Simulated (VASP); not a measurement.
A run of VASP 6.6.1:

Contents of INCAR:

```
SYSTEM = BP
  PREC = Accurate
  ENCUT = 420
  EDIFF = 1E-6
  ISMEAR = 0
  SIGMA = 0.04
  LREAL = .False.
  LASPH = .True.
  NELM = 120
  ALGO = Normal
  ISIF = 2
  LWAVE = .False.
  LCHARG = .False.
  LDIPOL = .True.
  IDIPOL = 3
  DIPOL = 0.5 0.5 0.602
  GGA = PE
  IVDW = 13
  NBANDS = 11
  GGA_COMPAT = .False.
  NELMDL = -8
```

Contents of KPOINTS:

```
Automatic mesh
0
Gamma
  12 12 1
  0 0 0
```

POSCAR

```
BP
1.0
    3.1606253733      0.0000000000      0.0000000000
   -1.5803126867      2.7371818651      0.0000000000
    0.0000000000      0.0000000000     18.2000000000
B P
1 1
Direct
    0.0000000000      0.0000000000      0.6024407850
    0.6666666667      0.3333333333      0.6022614206
```

Potentials or basis: VASP PAW PBE potentials, release 64 (B, P).

Launch:

```sh
$ cat potpaw_PBE.64/B/POTCAR potpaw_PBE.64/P/POTCAR > POTCAR
$ mpirun -np 1 vasp_std > vasp.out
```

Hardware: 1 thread of AMD EPYC 7R13 Processor (Zen 3), with other jobs on the host.

How long does it take, and how much memory?

Wall time 38 s on 1 thread of AMD EPYC 7R13 Processor (Zen 3), on a shared host, peak memory 0.22 GiB. Counts: scf iterations 23, k points 19.
